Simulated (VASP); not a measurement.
Wanted: the native input for a VASP 6.6.1 run.

- Task: single point
- Functional: r2SCAN
- Potentials or basis: VASP PAW PBE potentials, release 64 (Pt)
- Cutoff: 550 eV
- k mesh: 22 × 22 × 22
- Occupations: fermi-dirac, width 0.1 eV
- Spin: no spin polarisation
- Dipole correction: no
- Further INCAR settings: ALGO = Normal; EDIFF = 1e-06; NBANDS = 11

The system is Pt.

```
Pt
1.0
     0.00000    1.88837    1.88837
     1.88837    0.00000    1.88837
     1.88837    1.88837    0.00000
Pt
1
Direct
  0.00000 0.00000 0.00000
```

These files were run (other wordings do the same):

POSCAR

```
Pt
1.0
    0.0000000000      1.8883719199      1.8883719199
    1.8883719199      0.0000000000      1.8883719199
    1.8883719199      1.8883719199      0.0000000000
Pt
1
Direct
    0.0000000000      0.0000000000      0.0000000000
```

INCAR.step1

```
SYSTEM = Pt
PREC     = Accurate       ! precision mode
ENCUT    = 550            ! plane-wave cutoff, eV
ISMEAR   = -1             ! smearing method
SIGMA    = 0.1            ! smearing width, eV
LREAL    = .False.        ! projectors in reciprocal space
LASPH    = .True.         ! aspherical terms in the spheres
NELM     = 120            ! most SCF steps
NBANDS   = 11             ! bands
GGA      = PE             ! functional
ALGO     = Normal         ! electronic algorithm
EDIFF    = 1E-5           ! SCF threshold, eV
LWAVE    = .True.         ! write WAVECAR
LCHARG   = .False.        ! write CHGCAR
GGA_COMPAT= .False.
```

INCAR.step2

```
SYSTEM = Pt
PREC     = Accurate       ! precision mode
ENCUT    = 550            ! plane-wave cutoff, eV
EDIFF    = 1E-6           ! SCF threshold, eV
ISMEAR   = -1             ! smearing method
SIGMA    = 0.1            ! smearing width, eV
LREAL    = .False.        ! projectors in reciprocal space
LASPH    = .True.         ! aspherical terms in the spheres
NELM     = 120            ! most SCF steps
ALGO     = Normal         ! electronic algorithm
ISIF     = 2              ! what is computed and relaxed
LWAVE    = .False.        ! write WAVECAR
LCHARG   = .False.        ! write CHGCAR
METAGGA  = R2SCAN         ! meta-GGA
LMIXTAU  = .True.       
NBANDS   = 11             ! bands
ISTART   = 1            
GGA_COMPAT= .False.
```

KPOINTS

```
regular mesh
0
Gamma
  22 22 22
  0 0 0
```

Potentials or basis: VASP PAW PBE potentials, release 64 (Pt).

Run with:

```bash
$ cat potpaw_PBE.64/Pt/POTCAR > POTCAR
$ cp INCAR.step1 INCAR
$ mpirun -np 1 vasp_std > vasp.out
$ cp INCAR.step2 INCAR
$ mpirun -np 1 vasp_std > vasp.out
```

It gave:

```yaml
Pressure: 50.6 GPa
Band_gap_on_the_k_mesh: zero (bands 5 and 6 overlap by 2.89 eV)
```

Caveat: the cell stands under pressure; the PAW data sets were made with another functional, which shifts forces and pressure a little; spin-orbit coupling is left out, which moves the levels of the heavy elements.

Wall time 2 min on 1 thread of Intel Xeon 8481C, on a shared host, peak memory 0.17 GiB.
